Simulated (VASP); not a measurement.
# EuS (Fm-3m) in VASP: single point with PBEsol+U

Aim: the single point of EuS with PBEsol+U.

Program: VASP 6.6.1. These are calculated values, not measurements. Logs are shortened: lines on timing, memory, paths and dates and some standing lists are left out, and cuts for length are marked.

## Step 1: The cell of the first run

The structure is cubic, space group Fm-3m (No. 225). The conventional cell has a = 5.957 Å, b = 5.957 Å, c = 5.957 Å, α = 90.00°, β = 90.00°, γ = 90.00°. Eu (site symmetry m-3m) has 6 S at 2.98 Å within 3.9 Å. S (site symmetry m-3m) has 6 Eu at 2.98 Å within 3.9 Å.

## Step 2: Single point, PBEsol+U, collinear spin, antiferromagnetic start

Contents of INCAR:

```
PREC = Accurate ; ENCUT = 600
EDIFF = 1E-6 ; ISMEAR = 0
SIGMA = 0.05 ; LREAL = F
LASPH = T ; NELM = 200
ALGO = Normal ; ISIF = 2
LWAVE = F ; LCHARG = F
ISPIN = 2 ; MAGMOM = 6.87 -6.87 0.02 -0.02
LORBIT = 11 ; LMAXMIX = 6
LDAU = T ; LDAUTYPE = 2
LDAUL = 3 -1 ; LDAUU = 8 0
LDAUJ = 0 0 ; LDAUPRINT = 1
GGA = PS ; NBANDS = 35
GGA_COMPAT = F
```

Contents of KPOINTS:

```
Automatic mesh
0
Gamma
  6 6 6
```

Contents of POSCAR:

```
EuS
1.0
    0.0000000000      2.9785018700      2.9785018700
    5.9570037400      2.9785018700      2.9785018700
    5.9570037400      5.9570037400      0.0000000000
Eu S
2 2
Direct
    0.5000000000      0.5000000000      0.0000000000
    0.5000000000      0.5000000000      0.5000000000
    0.0000000000      0.0000000000      0.0000000000
    0.0000000000      0.0000000000      0.5000000000
```

Potentials or basis: VASP PAW PBE potentials, release 64 (Eu, S).

Launch:

```sh
cat potpaw_PBE.64/Eu/POTCAR potpaw_PBE.64/S/POTCAR > POTCAR
mpirun -np 1 vasp_std > vasp.out
```

OUTCAR:

```text
PREC = Accurate
   ENCUT = 600
   EDIFF = 1E-6
   ISMEAR = 0
   LREAL = F
   LASPH = T
   NELM = 200
   ISIF = 2
   ISPIN = 2
   LORBIT = 11
   GGA = PS

 ion  position               nearest neighbor table
   1  0.500  0.500  0.000-   4 2.98   3 2.98   4 2.98   3 2.98   4 2.98   4 2.98
   2  0.500  0.500  0.500-   3 2.98   3 2.98   4 2.98   4 2.98   3 2.98   3 2.98
   3  0.000  0.000  0.000-   2 2.98   1 2.98   2 2.98   1 2.98   2 2.98   2 2.98
   4  0.000  0.000  0.500-   1 2.98   1 2.98   2 2.98   2 2.98   1 2.98   1 2.98

  LATTYP: Found a simple tetragonal cell.
 ALAT       =     4.2122377401
 C/A-ratio  =     1.4142135624

  Lattice vectors:

 A1 = (   0.0000000000,  -2.9785018700,   2.9785018700)
 A2 = (   0.0000000000,  -2.9785018700,  -2.9785018700)
 A3 = (   5.9570037400,   0.0000000000,   0.0000000000)

Analysis of symmetry for initial positions (statically):
=====================================================================
 Subroutine PRICEL returns following result:

  LATTYP: Found a face centered cubic cell.
 ALAT       =     5.9570037400
[... 12 lines left out ...]
 Subroutine GETGRP returns: Found 16 space group operations
 (whereof 16 operations were pure point group operations)
 out of a pool of 16 trial point group operations.

The static configuration has the point symmetry D_4h.

Analysis of symmetry for dynamics (positions and initial velocities):
=====================================================================
 Subroutine PRICEL returns following result:

  LATTYP: Found a face centered cubic cell.
 ALAT       =     5.9570037400
[... 12 lines left out ...]
 Subroutine GETGRP returns: Found 16 space group operations
 (whereof 16 operations were pure point group operations)
 out of a pool of 16 trial point group operations.

The dynamic configuration has the point symmetry D_4h.

Analysis of structural, dynamic, and magnetic symmetry:
=====================================================================
 Subroutine PRICEL returns following result:

  LATTYP: Found a face centered cubic cell.
 ALAT       =     5.9570037400
[... 12 lines left out ...]
 Subroutine GETGRP returns: Found 16 space group operations
 (whereof 16 operations were pure point group operations)
 out of a pool of 16 trial point group operations.

The overall configuration has the point symmetry D_4h.

 Subroutine INISYM returns: Found 16 space group operations
 (whereof 16 operations are pure point group operations),
 and found     2 'primitive' translations

----------------------------------------------------------------------------------------

                                     Primitive cell

  volume of cell :      52.8474

  direct lattice vectors                    reciprocal lattice vectors
    -2.978501870  2.978501870 -0.000000000    -0.167869628  0.167869628 -0.167869628
    -2.978501870  0.000000000  2.978501870    -0.167869628 -0.167869628  0.167869628
     0.000000000  2.978501870  2.978501870     0.167869628  0.167869628  0.167869628

  length of vectors
     4.212237740  4.212237740  4.212237740     0.290758724  0.290758724  0.290758724

  position of ions in fractional coordinates (direct lattice)
[... 157 lines left out ...]
  o =  0.9777  v = -0.5536  0.0000 -0.8328 -0.0050  0.0000 -0.0017  0.0000  0.0000  0.0000  0.0000  0.0000  0.0000  0.0000  0.0000      0.0000  0.0000  0.0000  0.0000  0.0000  0.0000  0.0000  0.0000  0.0000  0.0000  0.0000  0.0000  0.0000  0.0000
  o =  0.9777  v = -0.0029 -0.0000 -0.0044  0.9476  0.0000  0.3194  0.0000  0.0000  0.0000  0.0000  0.0000  0.0000  0.0000  0.0000      0.0000  0.0000  0.0000  0.0000  0.0000  0.0000  0.0000  0.0000  0.0000  0.0000  0.0000  0.0000  0.0000  0.0000
  o =  0.9780  v = -0.0000 -1.0000 -0.0000 -0.0000 -0.0000 -0.0000  0.0000  0.0000  0.0000  0.0000  0.0000  0.0000  0.0000  0.0000      0.0000  0.0000  0.0000  0.0000  0.0000  0.0000  0.0000  0.0000  0.0000  0.0000  0.0000  0.0000  0.0000  0.0000
  o =  0.9783  v =  0.0000 -0.0000 -0.0000  0.0000  0.6124 -0.0000 -0.7906  0.0000  0.0000  0.0000  0.0000  0.0000  0.0000  0.0000      0.0000  0.0000  0.0000  0.0000  0.0000  0.0000  0.0000  0.0000  0.0000  0.0000  0.0000  0.0000  0.0000  0.0000
  o =  0.9786  v = -0.0000  0.0000  0.0000 -0.0000 -0.7906  0.0000 -0.6124  0.0000  0.0000  0.0000  0.0000  0.0000  0.0000  0.0000      0.0000  0.0000  0.0000  0.0000  0.0000  0.0000  0.0000  0.0000  0.0000  0.0000  0.0000  0.0000  0.0000  0.0000
  o =  0.9786  v =  0.0054 -0.0000 -0.0036 -0.3194  0.0000  0.9476  0.0000  0.0000  0.0000  0.0000  0.0000  0.0000  0.0000  0.0000      0.0000  0.0000  0.0000  0.0000  0.0000  0.0000  0.0000  0.0000  0.0000  0.0000  0.0000  0.0000  0.0000  0.0000
  o =  0.9786  v =  0.8328 -0.0000 -0.5535  0.0021 -0.0000 -0.0061 -0.0000  0.0000  0.0000  0.0000  0.0000  0.0000  0.0000  0.0000      0.0000  0.0000  0.0000  0.0000  0.0000  0.0000  0.0000  0.0000  0.0000  0.0000  0.0000  0.0000  0.0000  0.0000

atom =   2  type =  1  l = 3

 onsite density matrix

spin component  1

  0.0017 -0.0000  0.0008  0.0000  0.0000 -0.0000  0.0000
 -0.0000  0.0001 -0.0000 -0.0000 -0.0000  0.0000 -0.0000
  0.0008 -0.0000  0.0013 -0.0000  0.0000  0.0000  0.0000
  0.0000 -0.0000 -0.0000  0.0023  0.0000  0.0000 -0.0000
  0.0000 -0.0000  0.0000  0.0000  0.0013 -0.0000 -0.0008
 -0.0000  0.0000  0.0000  0.0000 -0.0000  0.0007  0.0000
  0.0000 -0.0000  0.0000 -0.0000 -0.0008  0.0000  0.0017

spin component  2

  0.9783 -0.0000 -0.0005  0.0000 -0.0000 -0.0000 -0.0000
 -0.0000  0.9780 -0.0000 -0.0000 -0.0000 -0.0000  0.0000
 -0.0005 -0.0000  0.9780 -0.0000  0.0000  0.0000  0.0000
  0.0000 -0.0000 -0.0000  0.9778 -0.0000 -0.0003 -0.0000
 -0.0000 -0.0000  0.0000 -0.0000  0.9785 -0.0000  0.0002
 -0.0000 -0.0000  0.0000 -0.0003 -0.0000  0.9785 -0.0000
 -0.0000  0.0000  0.0000 -0.0000  0.0002 -0.0000  0.9784

 occupancies and eigenvectors

  o =  0.0001  v =  0.0000  1.0000 -0.0000 -0.0000  0.0000 -0.0000  0.0000  0.0000  0.0000  0.0000  0.0000  0.0000  0.0000  0.0000      0.0000  0.0000  0.0000  0.0000  0.0000  0.0000  0.0000  0.0000  0.0000  0.0000  0.0000  0.0000  0.0000  0.0000
  o =  0.0007  v =  0.6141 -0.0000 -0.7892 -0.0000 -0.0000  0.0018 -0.0000  0.0000  0.0000  0.0000  0.0000  0.0000  0.0000  0.0000      0.0000  0.0000  0.0000  0.0000  0.0000  0.0000  0.0000  0.0000  0.0000  0.0000  0.0000  0.0000  0.0000  0.0000
  o =  0.0007  v = -0.0011  0.0000  0.0014 -0.0022  0.0000  1.0000  0.0000  0.0000  0.0000  0.0000  0.0000  0.0000  0.0000  0.0000      0.0000  0.0000  0.0000  0.0000  0.0000  0.0000  0.0000  0.0000  0.0000  0.0000  0.0000  0.0000  0.0000  0.0000
  o =  0.0007  v =  0.0000 -0.0000 -0.0000 -0.0000  0.7906 -0.0000  0.6124  0.0000  0.0000  0.0000  0.0000  0.0000  0.0000  0.0000      0.0000  0.0000  0.0000  0.0000  0.0000  0.0000  0.0000  0.0000  0.0000  0.0000  0.0000  0.0000  0.0000  0.0000
  o =  0.0023  v =  0.0000  0.0000  0.0000 -0.0000  0.6124 -0.0000 -0.7906  0.0000  0.0000  0.0000  0.0000  0.0000  0.0000  0.0000      0.0000  0.0000  0.0000  0.0000  0.0000  0.0000  0.0000  0.0000  0.0000  0.0000  0.0000  0.0000  0.0000  0.0000
  o =  0.0023  v = -0.0012 -0.0000 -0.0009 -1.0000 -0.0000 -0.0022  0.0000  0.0000  0.0000  0.0000  0.0000  0.0000  0.0000  0.0000      0.0000  0.0000  0.0000  0.0000  0.0000  0.0000  0.0000  0.0000  0.0000  0.0000  0.0000  0.0000  0.0000  0.0000
  o =  0.0023  v = -0.7892 -0.0000 -0.6141  0.0015  0.0000  0.0000 -0.0000  0.0000  0.0000  0.0000  0.0000  0.0000  0.0000  0.0000      0.0000  0.0000  0.0000  0.0000  0.0000  0.0000  0.0000  0.0000  0.0000  0.0000  0.0000  0.0000  0.0000  0.0000
  o =  0.9777  v =  0.0000  0.0000  0.0000  0.0000  0.0000  0.0000  0.0000 -0.5482 -0.0000 -0.8248 -0.1314  0.0000 -0.0443 -0.0000      0.0000  0.0000  0.0000  0.0000  0.0000  0.0000  0.0000  0.0000  0.0000  0.0000  0.0000  0.0000  0.0000  0.0000
  o =  0.9777  v =  0.0000  0.0000  0.0000  0.0000  0.0000  0.0000  0.0000 -0.0768 -0.0000 -0.1155  0.9385 -0.0000  0.3163  0.0000      0.0000  0.0000  0.0000  0.0000  0.0000  0.0000  0.0000  0.0000  0.0000  0.0000  0.0000  0.0000  0.0000  0.0000
  o =  0.9780  v =  0.0000  0.0000  0.0000  0.0000  0.0000  0.0000  0.0000 -0.0000  1.0000 -0.0000  0.0000  0.0000  0.0000 -0.0000      0.0000  0.0000  0.0000  0.0000  0.0000  0.0000  0.0000  0.0000  0.0000  0.0000  0.0000  0.0000  0.0000  0.0000
  o =  0.9783  v =  0.0000  0.0000  0.0000  0.0000  0.0000  0.0000  0.0000  0.0000 -0.0000 -0.0000  0.0000  0.6124 -0.0000 -0.7906      0.0000  0.0000  0.0000  0.0000  0.0000  0.0000  0.0000  0.0000  0.0000  0.0000  0.0000  0.0000  0.0000  0.0000
  o =  0.9786  v =  0.0000  0.0000  0.0000  0.0000  0.0000  0.0000  0.0000 -0.0000  0.0000  0.0000  0.0000 -0.7906 -0.0000 -0.6124      0.0000  0.0000  0.0000  0.0000  0.0000  0.0000  0.0000  0.0000  0.0000  0.0000  0.0000  0.0000  0.0000  0.0000
  o =  0.9786  v =  0.0000  0.0000  0.0000  0.0000  0.0000  0.0000  0.0000  0.0106 -0.0000 -0.0071 -0.3194 -0.0000  0.9475 -0.0000      0.0000  0.0000  0.0000  0.0000  0.0000  0.0000  0.0000  0.0000  0.0000  0.0000  0.0000  0.0000  0.0000  0.0000
  o =  0.9786  v =  0.0000  0.0000  0.0000  0.0000  0.0000  0.0000  0.0000  0.8327  0.0000 -0.5535  0.0041 -0.0000 -0.0121 -0.0000      0.0000  0.0000  0.0000  0.0000  0.0000  0.0000  0.0000  0.0000  0.0000  0.0000  0.0000  0.0000  0.0000  0.0000

 number of electron      46.0000000 magnetization       0.0000000

 Free energy of the ion-electron system (eV)
  ---------------------------------------------------
  ext. energy  EPLUGINS =         0.00000000
  ---------------------------------------------------
  free energy    TOTEN  =       -39.00404270 eV

  energy without entropy =      -39.00404270  energy(sigma->0) =      -39.00404270

 E-fermi :   2.8161     XC(G=0):  -9.7497

 val. band max:        2.4708982321   @ k =   0.0000   0.0000   0.0000
 cond. band min:       3.6563274543   @ k =   0.0000   0.0000   0.0000
 fundamental gap:      1.1854292222
 Fermi energy:         2.8160556032

 spin component 1

 k-point     1 :       0.0000    0.0000    0.0000
  band No.  band energies     occupation
      1     -36.3431      1.00000
      2     -33.2219      1.00000
      3     -15.4056      1.00000
      4     -15.3192      1.00000
      5     -15.3192      1.00000
      6     -13.1627      1.00000
[... 1817 lines left out ...]
     34      10.4014      0.00000
     35      10.7617      0.00000

 [... further k-points ...]

------------------------ aborting loop because EDIFF is reached ----------------------------------------

  FORCE on cell =-STRESS in cart. coord.  units (eV):
  Direction    XX          YY          ZZ          XY          YZ          ZX
  --------------------------------------------------------------------------------------
  -------------------------------------------------------------------------------------
  Total       -0.6849631     -0.7189343     -0.7189343      0.0000000      0.0000000     -0.0000000
  in kB      -10.3830299    -10.8979843    -10.8979843      0.0000000      0.0000000     -0.0000000
  external PRESSURE =     -10.7263328 kB  Pullay stress =       0.0000000 kB

 VOLUME and BASIS-vectors are now :
 -----------------------------------------------------------------------------
  energy-cutoff  :      600.00
  volume of cell :      105.69
      direct lattice vectors                 reciprocal lattice vectors
     0.000000000  2.978501870  2.978501870    -0.167869628  0.167869628  0.167869628
     5.957003740  2.978501870  2.978501870     0.167869628 -0.167869628  0.167869628
     5.957003740  5.957003740  0.000000000     0.000000000  0.167869628 -0.167869628

 POSITION                                       TOTAL-FORCE (eV/Angst)
 -----------------------------------------------------------------------------------
      2.97850      2.97850      2.97850         0.000000     -0.000000      0.000000
      5.95700      5.95700      2.97850        -0.000000      0.000000     -0.000000
      0.00000      0.00000      0.00000         0.000000     -0.000000      0.000000
      2.97850      2.97850      0.00000         0.000000     -0.000000      0.000000
 -----------------------------------------------------------------------------------
    total drift:                                0.000000      0.000000      0.000000

  FREE ENERGIE OF THE ION-ELECTRON SYSTEM (eV)
  ---------------------------------------------------
  free  energy   TOTEN  =       -39.0040426988 eV

  energy  without entropy=      -39.0040426988  energy(sigma->0) =      -39.00404270

 total charge

# of ion       s       p       d       f       tot
--------------------------------------------------
    1        2.026   5.762   0.241   6.848  14.877
    2        2.026   5.762   0.241   6.848  14.877
    3        1.312   2.425   0.000   0.000   3.737
    4        1.312   2.425   0.000   0.000   3.737
--------------------------------------------------
tot          6.676  16.374   0.482  13.697  37.229

 magnetization (x)

# of ion       s       p       d       f       tot
--------------------------------------------------
    1       -0.013  -0.106   0.035   6.832   6.748
    2        0.013   0.106  -0.035  -6.832  -6.748
    3        0.002   0.019   0.000   0.000   0.021
    4       -0.002  -0.019   0.000   0.000  -0.021
--------------------------------------------------
tot          0.000   0.000  -0.000  -0.000  -0.000
```

It took 24 min on 1 thread of Oxide Virtual Turin-like, shared host; peak memory 0.64 GiB.

What came out:

```yaml
Free_energy: -39.0040 eV
Pressure: -1.1 GPa
Band_gap_on_the_k_mesh: 1.19 eV
Net_moment: 0.00 μB per cell
Site_moments: Eu +6.75, -6.75; S +0.02, -0.02 μB
Valence_electrons_inside_the_program's_atomic_spheres: Eu 14.88; S 3.74
```

Levels at points of the mesh, in eV from the valence-band top:
Spin up:
```
           k point  band 19  band 20  band 21  band 22  band 23  band 24  band 25  band 26  band 27  band 28
(0.00, 0.00, 0.00)    -0.50    -0.50    -0.09     0.00     0.00     1.19     2.74     3.22     3.22     3.29
(0.50, 0.00, 0.00)    -0.67    -0.66    -0.66    -0.63    -0.63     4.63     4.73     5.24     5.36     5.66
(0.50, 0.50, 0.00)    -0.63    -0.38    -0.37    -0.37    -0.35     1.20     1.20     5.03     5.22     5.40
(0.00, 0.00, 0.50)    -0.68    -0.64    -0.60    -0.58    -0.52     3.89     4.41     4.55     4.65     5.14
(0.50, 0.00, 0.50)    -0.63    -0.63    -0.63    -0.63    -0.52     3.58     3.58     4.15     4.15     5.42
(0.00, 0.50, 0.50)    -0.65    -0.65    -0.58    -0.12    -0.12     1.76     2.30     3.84     4.33     4.38
```
Spin down:
```csv
k point,band 21,band 22,band 23,band 24,band 25,band 26
"(0.00, 0.00, 0.00)",-0.09,0.00,0.00,1.19,2.74,3.22
"(0.50, 0.00, 0.00)",-0.66,-0.63,-0.63,4.63,4.73,5.24
"(0.50, 0.50, 0.00)",-0.37,-0.37,-0.35,1.20,1.20,5.03
"(0.00, 0.00, 0.50)",-0.60,-0.58,-0.52,3.89,4.41,4.55
"(0.50, 0.00, 0.50)",-0.63,-0.63,-0.52,3.58,3.58,4.15
"(0.00, 0.50, 0.50)",-0.58,-0.12,-0.12,1.76,2.30,3.84
```

Eigenvalues of the final occupation matrices:
```csv
site,spin,trace,eigenvalues
site 1 f,1,6.85,0.98 0.98 0.98 0.98 0.98 0.98 0.98
site 1 f,2,0.01,0.00 0.00 0.00 0.00 0.00 0.00 0.00
site 2 f,1,0.01,0.00 0.00 0.00 0.00 0.00 0.00 0.00
site 2 f,2,6.85,0.98 0.98 0.98 0.98 0.98 0.98 0.98
```

Caveat: the antiferromagnetic order is the one typed at the start, and another may lie lower; the PAW data sets were made with another functional, which shifts forces and pressure a little; spin-orbit coupling is left out, which moves the levels of the heavy elements. The state reached can hang on the start; a lower one may exist.
